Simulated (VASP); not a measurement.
## LiRe3: single point with PBE

LiRe3:

```
Li Re
1.0
     3.81384    0.00000    0.00000
     0.00000    3.81384    0.00000
     0.00000    0.00000    3.81384
Li Re
1 3
Cartesian
  0.0000 0.0000 0.0000
  0.0000 1.9069 1.9069
  1.9069 0.0000 1.9069
  1.9069 1.9069 0.0000
```

| Property | Result |
| --- | --- |
| Program | VASP 6.6.1 |
| Task | single point |
| Functional | PBE |
| Potentials or basis | VASP PAW PBE potentials, release 64 (Li_sv, Re) |
| Cutoff | 750 eV |
| k mesh | 6 × 6 × 6 |
| Occupations | fermi-dirac, width 0.05 eV |
| Spin | no spin polarisation |
| Dipole correction | no |
| Further INCAR settings | ALGO = Normal; EDIFF = 1e-06; NBANDS = 20 |

```yaml
Pressure: 4.7 GPa
Band_gap_on_the_k_mesh: zero (bands 12 and 13 overlap by 3.16 eV)
```

Levels at points of the mesh, in eV from the Fermi level:
```tsv
k point	band 8	band 9	band 10	band 11	band 12	band 13	band 14	band 15	band 16	band 17
(0.00, 0.00, 0.00)	-4.96	0.25	0.25	0.25	2.33	2.33	2.42	2.42	2.42	4.08
(0.50, 0.00, 0.00)	-2.61	-1.97	-1.97	-1.13	-0.89	-0.82	0.45	0.45	0.61	2.57
(0.50, 0.50, 0.00)	-3.17	-3.17	-1.79	-1.79	-0.42	-0.42	-0.28	-0.14	0.98	1.60
(0.50, 0.50, 0.50)	-2.22	-0.21	-0.21	-0.21	-0.07	-0.07	-0.07	0.28	1.31	1.31
```

Run time: 55 s on 1 thread of Intel Xeon 8481C, with other jobs on the host, peak memory 0.22 GiB.

Caveat: the cell stands under pressure; spin-orbit coupling is left out, which moves the levels of the heavy elements.
